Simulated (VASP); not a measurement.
Crystal: FeCo.

```
Fe Co
1.0
     2.85700    0.00000    0.00000
     0.00000    2.85700    0.00000
     0.00000    0.00000    2.85700
Fe Co
1 1
Direct
  0.50000 0.50000 0.50000
  0.00000 0.00000 0.00000
```

* Program: VASP 6.6.1
* Task: relaxation of cell and atoms
* Functional: r2SCAN
* Potentials or basis: VASP PAW PBE potentials, release 64 (Fe, Co)
* Cutoff: 660 eV
* k mesh: 14 × 14 × 14
* Occupations: gaussian, width 0.1 eV
* Spin: collinear spin, ferromagnetic start
* Starting moments: [3.43, 2.16] μB

At the start: pressure -4.2 GPa; volume 11.66 Å³/atom.

Problem. Where does the relaxation end?

Solution. Over 3 steps the energy falls by 3.4 meV/atom and the volume is 11.41 Å³/atom (-2.2 %); space group Pm-3m (No. 221, to 0.1 Å) before and after; moment 4.80 μB per cell.

The path:
| step | energy change (eV) | largest force (eV/Å) | pressure (GPa) | volume (Å³) |
| --- | --- | --- | --- | --- |
| 1 | 0.0000 | 0.0000 | -4.17 | 23.32 |
| 2 | 0.0004 | 0.0000 | 4.73 | 22.31 |
| 3 | -0.0068 | 0.0000 | 0.01 | 22.81 |

Final structure:
```
Fe Co
1.0
     2.83615    0.00000    0.00000
     0.00000    2.83615    0.00000
     0.00000    0.00000    2.83615
Fe Co
1 1
Cartesian
  1.4181 1.4181 1.4181
  0.0000 0.0000 0.0000
```

Caveat: the PAW data sets were made with another functional, which shifts forces and pressure a little.

Timing: the r2SCAN cell relaxation behind this (2 atoms in its input) took 17 min on one MPI rank of AMD EPYC 7R13 (Zen 3). The command was `mpirun -np 1 vasp_std > vasp.out`. The host was shared with other jobs.
